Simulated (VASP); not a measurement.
Ga2PN: relaxation of cell and atoms with PBE

Ga2PN:

```
Ga P N
1.0
     3.11670    0.00000    0.00000
     0.00000    3.11670    0.00000
     0.00000    0.00000    6.21740
Ga P N
2 1 1
Direct
  0.00000 0.00000 0.75795
  0.00000 0.00000 0.24205
  0.50000 0.50000 0.00000
  0.50000 0.50000 0.50000
```

The cell was generated, and may not be a known phase.

```yaml
Program: VASP 6.6.1
Task: relaxation of cell and atoms
Functional: PBE
Potentials_or_basis: VASP PAW PBE potentials, release 64 (Ga_d, P, N)
Cutoff: 600 eV
k_mesh: 5 × 5 × 3
Occupations: gaussian, width 0.15 eV
Spin: no spin polarisation
Dipole_correction: no
Further_INCAR_settings: ALGO = Normal; EDIFF = 1e-07; IBRION = 2; EDIFFG = -0.08; NSW = 36; ISIF = 3
```

| Quantity | Value |
| --- | --- |
| Relaxed volume | 13.35 Å³/atom |
| Relaxed cell | a = 2.936 Å, b = 2.936 Å, c = 6.196 Å, α = 90.00°, β = 90.00°, γ = 90.00° |
| Space group after relaxing (to 0.1 Å) | P4/mmm (No. 123) |
| Energy gained by relaxing | 215.5 meV/atom |
| Ionic steps | 10 |
| Pressure after relaxing | 0.0 GPa |
| Largest force after relaxing | 0.076 eV/Å |
| Band gap on the k mesh | zero (bands 18 and 19 overlap by 2.63 eV) |

Forces in eV/Å, atoms in the order of the input:
```
Ga   0.000  0.000 -0.076
Ga   0.000  0.000  0.076
P    0.000  0.000  0.000
N    0.000  0.000  0.000
```

Stress tensor (GPa, compression positive):
```
 0.02  0.00  0.00
 0.00  0.02  0.00
 0.00  0.00 -0.08
```

The path:
```tsv
step	energy change (eV)	largest force (eV/Å)	pressure (GPa)	volume (Å³)
1	0.0000	2.0570	-6.05	60.39
2	-0.5124	1.5751	-2.06	55.54
3	-0.7095	0.9902	4.70	51.27
4	-0.7126	0.9032	6.40	50.49
5	-0.8566	0.0177	0.61	53.08
6	-0.8568	0.0319	0.41	53.20
7	-0.8568	0.0075	0.52	53.14
8	-0.8607	0.0958	-0.30	53.56
9	-0.8607	0.0986	-0.34	53.57
10	-0.8620	0.0755	-0.02	53.41
```

Final structure:
```xyz
4
Lattice="2.9359 0.0000 0.0000 0.0000 2.9359 0.0000 0.0000 0.0000 6.1964" Properties=species:S:1:pos:R:3 pbc="T T T"
Ga    0.0000    0.0000    4.3773
Ga    2.9359    0.0000    1.8192
P     1.4679    1.4679    6.1964
N     1.4679    1.4679    3.0982
```

Levels at points of the mesh, in eV from the Fermi level:
```tsv
k point	band 15	band 16	band 17	band 18	band 19	band 20
(0.00, 0.00, 0.00)	-1.31	-1.01	-1.01	2.02	2.02	4.07
```

Run time: 4.1 min on 1 thread of Intel Xeon 8481C, with other jobs on the host, peak memory 0.21 GiB.

Caveat: the k points lie up to 0.43 Å⁻¹ apart in the final cell, too coarse for converged energies and pressures of a metal; the relaxation stopped at a loose force limit of 0.08 eV/Å, so its end isn't a converged minimum.
